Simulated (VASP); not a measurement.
A run of VASP 6.6.1:

The input INCAR:

```
ALGO     = Normal         # electronic algorithm
EDIFF    = 1E-6           # SCF threshold, eV
ENCUT    = 650            # plane-wave cutoff, eV
GGA      = PE             # functional
GGA_COMPAT= False        
ISIF     = 2              # what is computed and relaxed
ISMEAR   = -1             # smearing method
ISYM     = -1           
LASPH    = True           # aspherical terms in the spheres
LCHARG   = False          # write CHGCAR
LREAL    = Auto         
LWAVE    = False          # write WAVECAR
NBANDS   = 96             # bands
NELECT   = 154.0        
NELM     = 120            # most SCF steps
PREC     = Accurate       # precision mode
SIGMA    = 0.01           # smearing width, eV
```

The input KPOINTS:

```
explicit points
1
Reciprocal
  0.25000000   0.25000000   0.25000000 1
```

POSCAR

```
LiHf4Si4O16
1.0
    6.6465279200      0.0000000000      0.0000000000
    0.0000000000      6.6465279200      0.0000000000
    0.0000000000      0.0000000000      6.0147349600
Hf Si O Li
4 4 16 1
Direct
   -0.0010882374      0.0011020792     -0.0045508240
    0.4861268980      0.5108070019      0.5081404285
    0.0123494554      0.5098478545      0.2403282954
    0.4998056188      0.0005744353      0.7531716743
   -0.0070472885      0.4976088327      0.7471667546
    0.4894879009     -0.0046326443      0.2491255242
    0.0092168423     -0.0049516079      0.4992555815
    0.5054138101      0.4974953900      0.0012389573
    0.0005178644      0.8162514422      0.3138376026
    0.4920387064      0.3168046573      0.8168933515
    0.1782417849      0.5101982630      0.5677859495
    0.6832778038      0.0119855060      0.0786423680
    0.3121419221     -0.0076594879      0.0646450762
    0.8106050354      0.4813030260      0.5632444360
    0.0120399705      0.1836151167      0.3190233672
    0.5119537661      0.6852797513      0.8236331331
    0.3201614475      0.5093563197      0.1807130334
    0.8154018256      0.0113278694      0.6696800485
   -0.0136693927      0.6847808442      0.9255007971
    0.4863251970      0.1833151105      0.4301682480
    0.0062902015      0.3163492316      0.9308258863
    0.4984700343      0.8160916595      0.4337559373
    0.1864907535     -0.0092457296      0.6838484201
    0.6876432410      0.4802059118      0.1853022631
    0.7492041048      0.2426202100      0.3740592088
```

Potentials or basis: VASP PAW PBE potentials, release 64 (Hf_pv, Si, O, Li_sv).

The run is started by

```bash
$ cat potpaw_PBE.64/Hf_pv/POTCAR potpaw_PBE.64/Si/POTCAR potpaw_PBE.64/O/POTCAR potpaw_PBE.64/Li_sv/POTCAR > POTCAR
$ mpirun -np 1 vasp_std > vasp.out
```

Hardware: 1 thread of AMD EPYC 7R13 Processor (Zen 3), on a shared host.

Problem. How long does it take, and how much memory?

Solution. Wall time 73 s on 1 thread of AMD EPYC 7R13 Processor (Zen 3), on a shared host, peak memory 0.36 GiB. Counts: scf iterations 16, k points 1.
